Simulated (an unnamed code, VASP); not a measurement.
**One calculation of SnSe, two programs**

Contents of POSCAR:

```
SnSe
1.0
    4.3067540562      0.0000000000      0.0000000000
    0.0000000000      4.3067540562      0.0000000000
    0.0000000000      0.0000000000     10.9906921300
Sn Se
2 2
Direct
    0.5000000000      0.0000000000      0.3722291100
    0.0000000000      0.5000000000      0.6277708900
    0.5000000000      0.0000000000      0.6160394900
    0.0000000000      0.5000000000      0.3839605100
```

Contents of INCAR.step1:

```
PREC     = Accurate       # precision mode
ENCUT    = 520            # plane-wave cutoff, eV
ISMEAR   = 0              # smearing method
SIGMA    = 0.05           # smearing width, eV
LREAL    = False          # projectors in reciprocal space
LASPH    = True           # aspherical terms in the spheres
NELM     = 100            # most SCF steps
NBANDS   = 28             # bands
GGA      = PE             # functional
ALGO     = Normal         # electronic algorithm
EDIFF    = 1E-4           # SCF threshold, eV
LWAVE    = True           # write WAVECAR
LCHARG   = False          # write CHGCAR
```

File INCAR.step2:

```
PREC     = Accurate       # precision mode
ENCUT    = 520            # plane-wave cutoff, eV
EDIFF    = 1E-6           # SCF threshold, eV
ISMEAR   = 0              # smearing method
SIGMA    = 0.05           # smearing width, eV
LREAL    = False          # projectors in reciprocal space
LASPH    = True           # aspherical terms in the spheres
NELM     = 100            # most SCF steps
ALGO     = Normal         # electronic algorithm
ISIF     = 2              # what is computed and relaxed
LWAVE    = False          # write WAVECAR
LCHARG   = False          # write CHGCAR
METAGGA  = R2SCAN         # meta-GGA
LMIXTAU  = True         
NBANDS   = 28             # bands
ISTART   = 1
```

File KPOINTS:

```
Automatic mesh
0
Gamma
  6 6 4
```

Input for the unnamed code:

```yaml
crystal:
  lattice:
    - [4.3067540562, 0.0, 0.0]
    - [0.0, 4.3067540562, 0.0]
    - [0.0, 0.0, 10.99069213]
  atoms:
    - { symbol: Sn, position: [0.5, 0.0, 0.37222911] }
    - { symbol: Sn, position: [0.0, 0.5, 0.62777089] }
    - { symbol: Se, position: [0.5, 0.0, 0.61603949] }
    - { symbol: Se, position: [0.0, 0.5, 0.38396051] }
basis:
  ecutwfc: 520.0
kpoints:
  mp_grid: { grid: [6, 6, 4] }
hamiltonian:
  xc: r2scan
scf:
  occupations: { method: gaussian, width: 0.05 }
output:
  forces: true
  stress: true
  eigenvalues: true
```

Change from the starting cell: strain +0.0050 x Voigt [1, 1, 0, 0, 0, 0], atoms carried along.

Alike in both runs: task single point; functional r2SCAN; k mesh 6 × 6 × 4; occupations gaussian, width 0.05 eV; no spin polarisation.

```csv
,VASP,unnamed code
version,VASP 6.6.1,unnamed code
potentials or method,"VASP PAW PBE potentials, release 64 (Sn_d, Se)","scalar-relativistic, plane waves, PAW"
plane-wave cutoff (eV),520,520
valence electrons in the cell,40,60
```

The unnamed code gave:

```
gap on the k mesh at the Fermi level (eV) : 1.78
least direct gap on the mesh (eV)         : 1.78
rms of the force components (eV/Å)        : 0.016
```

**Question.** Which values does VASP return?

**Answer.** gap on the k mesh at the Fermi level (eV): 1.77; least direct gap on the mesh (eV): 1.77; rms of the force components (eV/Å): 0.008.

VASP's potentials were made for PBE, not for r2SCAN. Atom by atom the forces differ by 0.008 eV/Å (rms over components). VASP's potentials hold 40 valence electrons a cell and the unnamed code's 60, so a difference there can come from the potentials and not from the codes.

How long it took:

|  | unnamed code | VASP |
| --- | --- | --- |
| wall time | 19 s | not given |
| run on | 1 thread | 1 core |
| processor | Intel Xeon 6975P-C (Granite Rapids) | AMD EPYC 9R45 (Zen 5) |
| launch command | `dft run input.yaml --threads 1 --pin off --max-ram 2560MiB --backend cpu --events-out ev --progress --plain --runs-dir out` | `mpirun -np 1 vasp_std > vasp.out` |

Each time is that of a single run on a shared host, so it is rough. A time includes anything else that the run computed. The unnamed code was a development build.
